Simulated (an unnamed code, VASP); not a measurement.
## HgTe: VASP beside the unnamed code

```
Hg Te
1.0
     4.65544    0.00000    0.00000
    -2.32772    4.03173    0.00000
     0.00000    0.00000   10.42319
Hg Te
3 3
Direct
  0.31614 0.31614 0.00000
  0.00000 0.68386 0.66667
  0.68386 0.00000 0.33333
  0.48557 0.48557 0.50000
  0.00000 0.51443 0.16667
  0.51443 0.00000 0.83333
```

Alike in both runs: task relaxation of cell and atoms; functional PBEsol; k mesh 6 × 6 × 4; occupations gaussian, width 0.02 eV; no spin polarisation.

```csv
,VASP,unnamed code
version,VASP 6.6.1,unnamed code
potentials or method,"VASP PAW PBE potentials, release 64 (Hg, Te), cutoff 600 eV","scalar-relativistic, plane waves, PAW"
valence electrons in the cell,54,108
```

VASP gave:

| Property | Result |
| --- | --- |
| gap on the k mesh at the Fermi level, each at its own relaxed structure (eV) | 0.29 |
| relaxed volume (Å³/atom) | 29.93 |
| relaxed cell length with the largest relative difference (Å) | 4.517 |

Problem. Which values does the unnamed code return?

Solution. gap on the k mesh at the Fermi level, each at its own relaxed structure (eV): 0.35; relaxed volume (Å³/atom): 29.85; relaxed cell length with the largest relative difference (Å): 4.513.

VASP's potentials were made for PBE, not for PBEsol. VASP's potentials hold 54 valence electrons a cell and the unnamed code's 108, so a difference there can come from the potentials and not from the codes.

Neither program's run includes spin-orbit coupling.

Cost of the runs:

|  | VASP | unnamed code |
| --- | --- | --- |
| wall time | not given | 176 s |
| run on | 1 core | 1 thread |
| processor | AMD EPYC 7R43 (Zen 3) | virtual AMD Turin (Zen 5) |
| launch command | `mpirun -np 1 vasp_std > vasp.out` | `dft run input.yaml --threads 1 --pin off --max-ram 2560MiB --backend cpu --events-out ev --progress --plain --runs-dir out` |

Each run was timed once on a host shared with other jobs, which can slow it. The unnamed code's time covers its whole relaxation, of 8 steps. The unnamed code was a development build. These times show the scale of the cost.
